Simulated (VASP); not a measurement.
B8N7 (a cell with a defect): single point with LDA

The system is B8N7 (a cell with a defect).

```
B N
1.0
    -1.26136   -2.18474    4.17430
    -1.26136   -2.18474   -4.17430
     5.04544    0.00000    0.00000
B N
8 7
Direct
  0.83319 0.83347 0.16667
  0.83319 0.83347 0.66667
  0.33319 0.33347 0.16667
  0.33319 0.33347 0.66667
  0.41653 0.91681 0.83333
  0.41653 0.91681 0.33333
  0.91653 0.41681 0.83333
  0.91653 0.41681 0.33333
  0.64597 0.02069 0.66667
  0.06345 0.43817 0.12662
  0.14597 0.52069 0.66667
  0.22931 0.10403 0.83333
  0.22931 0.10403 0.33333
  0.72931 0.60403 0.83333
  0.72931 0.60403 0.33333
```

This cell differs from its parent crystal: atoms taken out, atom 10 moved -0.125 of the way to it and -0.175 Å across, host rigid.

```yaml
Program: VASP 6.6.1
Task: single point
Functional: LDA
Potentials_or_basis: VASP PAW LDA potentials, release 64 (B, N)
Cutoff: 520 eV
k_mesh: 6 × 6 × 6
Occupations: gaussian, width 0.05 eV
Spin: no spin polarisation
```

```
Largest force : 6.054 eV/Å
```

Forces in eV/Å, atoms in the order of the input:
```
B   -0.270  0.313  3.899
B    0.209  0.105 -0.237
B    0.048  1.247 -0.361
B    0.008 -0.252 -0.096
B   -2.949  1.973 -1.926
B    3.111  0.912 -1.933
B   -1.700  1.101 -1.483
B    1.433 -2.130 -2.255
N   -1.657  1.761  0.888
N    0.946 -5.355  2.660
N    0.473  0.196  0.739
N    0.640 -0.485  1.714
N   -0.516  0.547  0.907
N    0.560 -0.447 -1.223
N   -0.336  0.515 -1.294
```

Levels at points of the mesh, in eV from the Fermi level:
```csv
k point,band 26,band 27,band 28,band 29,band 30,band 31
"(0.00, 0.00, 0.00)",-0.72,0.17,0.51,0.63,5.78,6.43
"(0.50, 0.00, 0.00)",-1.10,-0.70,-0.51,0.37,3.36,5.16
"(0.00, 0.50, 0.50)",-1.08,-0.84,-0.25,0.49,3.42,5.11
"(0.00, 0.50, 0.00)",-1.16,-0.78,-0.64,0.35,3.50,5.12
"(0.50, 0.00, 0.50)",-1.23,-0.77,-0.13,0.52,3.44,5.12
"(0.50, 0.50, 0.00)",-0.78,0.01,0.22,0.25,3.45,6.55
"(0.00, 0.00, 0.50)",-0.95,-0.24,-0.03,0.25,3.57,5.69
"(0.50, 0.50, 0.50)",-1.33,-1.27,-1.12,0.32,3.50,4.07
```

Wall time 8.1 min on 1 thread of AMD EPYC 9R45 96-Core Processor (Zen 5) (shared host), peak memory 0.33 GiB.

Caveat: the cell carries a net charge on a neutralising background, which shifts energy and pressure; the cell differs from its parent crystal (atoms taken out, atom 10 moved -0.125 of the way to it and -0.175 Å across, host rigid); the cell is charged against a uniform background, so pressure and absolute levels hang on convention.
